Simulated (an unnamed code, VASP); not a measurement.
# CaO in VASP and in the unnamed code

```
Ca O
1.0
     0.00000    2.48709    2.48709
     2.48709    0.00000    2.48709
     2.48709    2.48709    0.00000
Ca O
1 1
Direct
  0.00000 0.00000 0.00000
  0.50000 0.50000 0.50000
```

Alike in both runs: task single point; functional r2SCAN; k mesh 9 × 9 × 9; no spin polarisation.

```csv
,VASP,unnamed code
version,VASP 6.6.1,unnamed code
potentials or method,"VASP PAW PBE potentials, release 64 (Ca_sv, O)",PAW plane waves
plane-wave cutoff (eV),660,500
occupations,"fermi-dirac, width 0.1 eV",fermi-dirac
valence electrons in the cell,16,16
```

```csv
,VASP,unnamed code,unnamed code less VASP
gap on the k mesh at the Fermi level (eV),4.24,4.25,+0.004
pressure (GPa),-9.6,-10.1,-0.52
```

VASP's potentials were made for PBE, not for r2SCAN.
